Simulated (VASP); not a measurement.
# Nb3Ir5 (R-3m) in VASP: single point with LDA

Aim: the single point of Nb3Ir5 with LDA.

Everything below comes from runs of VASP 6.6.1. Logs are shortened: lines on timing, memory, paths and dates and some standing lists are left out, and cuts for length are marked.

## (1) The cell of the first run

Symmetry: R-3m, No. 166, trigonal system. The conventional cell has a = 5.517 Å, b = 5.517 Å, c = 13.514 Å, α = 90.00°, β = 90.00°, γ = 120.00°. Within 3.6 Å of Ir (site symmetry -3m) lie 6 Ir at 2.76 Å and 6 Nb at 2.76 Å. Within 3.6 Å of Ir (site symmetry 2/m) lie 8 Ir at 2.76 Å and 4 Nb at 2.76 Å. Within 3.6 Å of Ir (site symmetry -3m) lie 6 Ir at 2.76 Å and 6 Nb at 2.76 Å. Within 3.6 Å of Nb (site symmetry 2/m) lie 8 Ir at 2.76 Å and 4 Nb at 2.76 Å.

## (2) Single point, LDA

Input file INCAR:

```
SYSTEM = Nb3Ir5
PREC = Accurate ; ENCUT = 560
EDIFF = 1E-6 ; ISMEAR = -1
SIGMA = 0.05 ; LREAL = .FALSE.
LASPH = .TRUE. ; NELM = 120
ALGO = Normal ; ISIF = 2
LWAVE = .FALSE. ; LCHARG = .FALSE.
GGA = CA ; NBANDS = 72
GGA_COMPAT = .FALSE.
```

Input file KPOINTS:

```
Automatic mesh
0
G
  5 5 5
  0 0 0
```

Input file POSCAR:

```
Nb3Ir5
1.0
    0.0000000000      3.9011272232      3.9011272232
    3.9011272232      0.0000000000      3.9011272232
    3.9011272232      3.9011272232      0.0000000000
Ir Nb
5 3
Direct
    0.0000000000      0.0000000000      0.0000000000
    0.0000000000      0.0000000000      0.5000000000
    0.0000000000      0.5000000000      0.0000000000
    0.0000000000      0.5000000000      0.5000000000
    0.5000000000      0.5000000000      0.5000000000
    0.5000000000      0.0000000000      0.0000000000
    0.5000000000      0.0000000000      0.5000000000
    0.5000000000      0.5000000000      0.0000000000
```

Potentials or basis: VASP PAW LDA potentials, release 64 (Ir_sv_GW, Nb_sv).

Command:

```bash
cat potpaw_LDA.64/Ir_sv_GW/POTCAR potpaw_LDA.64/Nb_sv/POTCAR > POTCAR
mpirun -np 1 vasp_std > vasp.out
```

OUTCAR:

```text
SYSTEM = Nb3Ir5
   PREC = Accurate
   ENCUT = 560
   EDIFF = 1E-6
   ISMEAR = -1
   LREAL = .FALSE.
   LASPH = .TRUE.
   NELM = 120
   ISIF = 2
   GGA = CA

 ion  position               nearest neighbor table
   1  0.000  0.000  0.000-   2 2.76   3 2.76   6 2.76   2 2.76   4 2.76   7 2.76   3 2.76   4 2.76
                             8 2.76   6 2.76   7 2.76   8 2.76
   2  0.000  0.000  0.500-   1 2.76   4 2.76   7 2.76   1 2.76   3 2.76   6 2.76   3 2.76   4 2.76
                             5 2.76   5 2.76   6 2.76   7 2.76
   3  0.000  0.500  0.000-   1 2.76   4 2.76   8 2.76   2 2.76   4 2.76   5 2.76   1 2.76   2 2.76
                             6 2.76   5 2.76   6 2.76   8 2.76
   4  0.000  0.500  0.500-   2 2.76   3 2.76   5 2.76   1 2.76   3 2.76   8 2.76   1 2.76   2 2.76
                             7 2.76   5 2.76   7 2.76   8 2.76
   5  0.500  0.500  0.500-   4 2.76   7 2.76   8 2.76   3 2.76   6 2.76   8 2.76   2 2.76   6 2.76
                             7 2.76   2 2.76   3 2.76   4 2.76
   6  0.500  0.000  0.000-   1 2.76   7 2.76   8 2.76   2 2.76   5 2.76   7 2.76   3 2.76   5 2.76
                             8 2.76   1 2.76   2 2.76   3 2.76
   7  0.500  0.000  0.500-   2 2.76   5 2.76   6 2.76   1 2.76   6 2.76   8 2.76   4 2.76   5 2.76
                             8 2.76   1 2.76   2 2.76   4 2.76
   8  0.500  0.500  0.000-   3 2.76   5 2.76   6 2.76   4 2.76   5 2.76   7 2.76   1 2.76   6 2.76
                             7 2.76   1 2.76   3 2.76   4 2.76

  LATTYP: Found a face centered cubic cell.
 ALAT       =     7.8022544464

  Lattice vectors:

 A1 = (   0.0000000000,   3.9011272232,   3.9011272232)
 A2 = (   3.9011272232,   0.0000000000,   3.9011272232)
 A3 = (   3.9011272232,   3.9011272232,   0.0000000000)

Analysis of symmetry for initial positions (statically):
=====================================================================
 Subroutine PRICEL returns:
 Original cell was already a primitive cell.

 Routine SETGRP: Setting up the symmetry group for a
 face centered cubic supercell.

 Subroutine GETGRP returns: Found 12 space group operations
 (whereof 12 operations were pure point group operations)
 out of a pool of 48 trial point group operations.

The static configuration has the point symmetry D_3d.

Analysis of symmetry for dynamics (positions and initial velocities):
=====================================================================
 Subroutine PRICEL returns:
 Original cell was already a primitive cell.

 Routine SETGRP: Setting up the symmetry group for a
 face centered cubic supercell.

 Subroutine GETGRP returns: Found 12 space group operations
 (whereof 12 operations were pure point group operations)
 out of a pool of 48 trial point group operations.

The dynamic configuration has the point symmetry D_3d.

 Subroutine INISYM returns: Found 12 space group operations
 (whereof 12 operations are pure point group operations),
 and found     1 'primitive' translations

----------------------------------------------------------------------------------------

                                     Primitive cell

  volume of cell :     118.7409

  direct lattice vectors                    reciprocal lattice vectors
     0.000000000  3.901127223  3.901127223    -0.128168084  0.128168084  0.128168084
     3.901127223  0.000000000  3.901127223     0.128168084 -0.128168084  0.128168084
     3.901127223  3.901127223  0.000000000     0.128168084  0.128168084 -0.128168084

  length of vectors
     5.517027028  5.517027028  5.517027028     0.221993633  0.221993633  0.221993633

  position of ions in fractional coordinates (direct lattice)
     0.000000000  0.000000000  0.000000000
     0.000000000  0.000000000  0.500000000
     0.000000000  0.500000000  0.000000000
     0.000000000  0.500000000  0.500000000
     0.500000000  0.500000000  0.500000000
     0.500000000  0.000000000  0.000000000
     0.500000000  0.000000000  0.500000000
     0.500000000  0.500000000  0.000000000

  ion indices of the primitive-cell ions
   primitive index   ion index
                 1           1
                 2           2
                 3           3
                 4           4
                 5           5
                 6           6
                 7           7
                 8           8

----------------------------------------------------------------------------------------

 KPOINTS: Automatic mesh

Automatic generation of k-mesh.
 Grid dimensions read from file:
 generate k-points for:    5    5    5

 Generating k-lattice:

  Cartesian coordinates                     Fractional coordinates (reciprocal lattice)
    -0.025633617  0.025633617  0.025633617     0.200000000  0.000000000  0.000000000
     0.025633617 -0.025633617  0.025633617     0.000000000  0.200000000  0.000000000
     0.025633617  0.025633617 -0.025633617     0.000000000  0.000000000  0.200000000

  Length of vectors
     0.044398727  0.044398727  0.044398727

  Shift w.r.t. Gamma in fractional coordinates (k-lattice)
     0.000000000  0.000000000  0.000000000

 Subroutine IBZKPT returns following result:
 ===========================================

 Found     19 irreducible k-points:

 Following reciprocal coordinates:
            Coordinates               Weight
  0.000000  0.000000  0.000000      1.000000
  0.200000  0.000000  0.000000      2.000000
  0.000000  0.200000  0.000000      6.000000
  0.400000  0.000000  0.000000      2.000000
  0.000000  0.400000  0.000000      6.000000
  0.200000  0.200000  0.000000      6.000000
[... 11 lines left out ...]
 -0.400000  0.400000  0.200000     12.000000
  0.200000 -0.400000  0.400000     12.000000
   k-points           NKPTS =     19   k-points in BZ     NKDIM =     19   number of bands    NBANDS=     72
   number of dos      NEDOS =    301   number of ions     NIONS =      8
   total plane-waves  NPLWV = 110592
   dimension x,y,z NGX =    48 NGY =   48 NGZ =   48
   dimension x,y,z NGXF=    96 NGYF=   96 NGZF=   96
   ions per type =               5   3
   NGX,Y,Z   is equivalent  to a cutoff of  14.46, 14.46, 14.46 a.u.
   NGXF,Y,Z  is equivalent  to a cutoff of  28.93, 28.93, 28.93 a.u.
 SYSTEM =  Nb3Ir5
   PREC   = accura    normal or accurate (medium, high low for compatibility)
   ISTART =      0    job   : 0-new  1-cont  2-samecut
   ICHARG =      2    charge: 1-file 2-atom 10-const
   ISPIN  =      1    spin polarized calculation?
   LNONCOLLINEAR =      F non collinear calculations
   LSORBIT =      F    spin-orbit coupling
   LASPH  =      T    aspherical Exc in radial PAW
   ENCUT  =  560.0 eV  41.16 Ry    6.42 a.u.  10.65 10.65 10.65*2*pi/ulx,y,z
   NELM   =    120;   NELMIN=  2; NELMDL= -5     # of ELM steps
   EDIFF  = 0.1E-05   stopping-criterion for ELM
   LREAL  =      F    real-space projection
   EDIFFG = 0.1E-04   stopping-criterion for IOM
   NSW    =      0    number of steps for IOM
   IBRION =     -1    ionic relax: 0-MD 1-quasi-New 2-CG
   NFREE  =      0    steps in history (QN), initial steepest desc. (CG)
   ISIF   =      2    stress and relaxation
   ISYM   =      2    0-nonsym 1-usesym 2-fastsym
   POTIM  = 0.5000    time-step for ionic-motion
   TEBEG  =    0.0;   TEEND  =   0.0 temperature during run
   PSTRESS=    0.0 pullay stress
   NELECT =     124.0000    total number of electrons
   NUPDOWN=      -1.0000    fix difference up-down
   EMIN   =  10.00;   EMAX   =-10.00  energy-range for DOS
   EFERMI =   0.00;   METHOD = LEGACY
   ISMEAR =    -1;   SIGMA  =   0.05  broadening in eV -4-tet -1-fermi 0-gaus
   EFERMI_NEDOS =   21; number of points for ismear=-14 and -15
   IALGO  =     38    algorithm
   IMIX   =      4    mixing-type and parameters
     AMIX     =   0.40;   BMIX     =  1.00
     AMIX_MAG =   1.60;   BMIX_MAG =  1.00
  volume/ion in A,a.u.               =      14.84       100.16
  Fermi-wavevector in a.u.,A,eV,Ry     =   1.660920  3.138683 37.533766  2.758654
  Thomas-Fermi vector in A             =   2.748073
   LORBIT       =      0    0 simple, 1 ext, 2 COOP (PROOUT), +10 PAW based schemes
   GGA     = CA    functional components
   LHFCALC =     F    Hartree Fock is set to
   AEXX    =    0.0000 exact exchange contribution
   IVDW    =     0    specifies the selected vdW correction
   LEPSILON=     F    determine dielectric tensor
   LRPA    =     F    only Hartree local field effects (RPA)
 non-spin polarized calculation
  energy-cutoff  :      560.00
  volume of cell :      118.74
 maximum number of plane-waves:      3584
 NGX is ok and might be reduce to    48

 number of electron     123.9999999 magnetization

 Free energy of the ion-electron system (eV)
  ---------------------------------------------------
  ext. energy  EPLUGINS =         0.00000000
  ---------------------------------------------------
  free energy    TOTEN  =       -91.32175769 eV

  energy without entropy =      -91.28178626  energy(sigma->0) =      -91.30177197

 E-fermi :  12.8003     XC(G=0): -14.2019

 val. band max:       12.7653927658   @ k =   0.0000   0.4000   0.2000
 cond. band min:      12.8172310786   @ k =   0.0000   0.4000   0.0000
 fundamental gap:      0.0518383128
 Fermi energy:        12.8002930778

 k-point     1 :       0.0000    0.0000    0.0000
  band No.  band energies     occupation
      1     -79.4500      2.00000
      2     -79.4205      2.00000
      3     -79.4205      2.00000
      4     -79.2565      2.00000
      5     -79.2217      2.00000
      6     -41.8535      2.00000
[... 64 lines left out ...]
     71      15.7985      0.00000
     72      16.4046      0.00000

 k-point     2 :       0.2000    0.0000    0.0000
  band No.  band energies     occupation
      1     -79.4496      2.00000
      2     -79.4211      2.00000
      3     -79.4211      2.00000
      4     -79.2573      2.00000
      5     -79.2221      2.00000
      6     -41.8570      2.00000
[... 1267 lines left out ...]
 k-point    19 :       0.2000   -0.4000    0.4000
  band No.  band energies     occupation
      1     -79.4374      2.00000
      2     -79.4320      2.00000
      3     -79.4210      2.00000
      4     -79.2573      2.00000
      5     -79.2227      2.00000
      6     -41.7662      2.00000
[... 64 lines left out ...]
     71      14.9768      0.00000
     72      15.4168      0.00000

------------------------ aborting loop because EDIFF is reached ----------------------------------------

  FORCE on cell =-STRESS in cart. coord.  units (eV):
  Direction    XX          YY          ZZ          XY          YZ          ZX
  --------------------------------------------------------------------------------------
  -------------------------------------------------------------------------------------
  Total       -0.3008028     -0.3008028     -0.3008028     -0.9469160      0.9469160     -0.9469160
  in kB       -4.0587479     -4.0587479     -4.0587479    -12.7767879     12.7767879    -12.7767879
  external PRESSURE =      -4.0587479 kB  Pullay stress =       0.0000000 kB

 VOLUME and BASIS-vectors are now :
 -----------------------------------------------------------------------------
  energy-cutoff  :      560.00
  volume of cell :      118.74
      direct lattice vectors                 reciprocal lattice vectors
     0.000000000  3.901127223  3.901127223    -0.128168084  0.128168084  0.128168084
     3.901127223  0.000000000  3.901127223     0.128168084 -0.128168084  0.128168084
     3.901127223  3.901127223  0.000000000     0.128168084  0.128168084 -0.128168084

 POSITION                                       TOTAL-FORCE (eV/Angst)
 -----------------------------------------------------------------------------------
      0.00000      0.00000      0.00000         0.000000     -0.000000     -0.000000
      1.95056      1.95056      0.00000         0.000000     -0.000000     -0.000000
      1.95056      0.00000      1.95056         0.000000     -0.000000     -0.000000
      3.90113      1.95056      1.95056         0.000000     -0.000000     -0.000000
      3.90113      3.90113      3.90113         0.000000     -0.000000     -0.000000
      0.00000      1.95056      1.95056        -0.000000      0.000000     -0.000000
      1.95056      3.90113      1.95056        -0.000000     -0.000000      0.000000
      1.95056      1.95056      3.90113         0.000000     -0.000000     -0.000000
 -----------------------------------------------------------------------------------
    total drift:                                0.000000      0.000000      0.000000

  FREE ENERGIE OF THE ION-ELECTRON SYSTEM (eV)
  ---------------------------------------------------
  free  energy   TOTEN  =       -91.3217576874 eV

  energy  without entropy=      -91.2817862581  energy(sigma->0) =      -91.30177197
```

Wall time 4.2 min (1 thread of Intel Xeon 6975P-C (Granite Rapids), shared host); peak memory 0.31 GiB.

What came out:

| Property | Result |
| --- | --- |
| Free energy | -91.3218 eV |
| Pressure | -0.4 GPa |
| Band gap on the k mesh | zero (bands 62 and 63 overlap by 1.38 eV) |

Caveat: spin-orbit coupling is left out, which moves the levels of the heavy elements.

The gap in the log of VASP goes by the Fermi energy; the results here count the filled bands.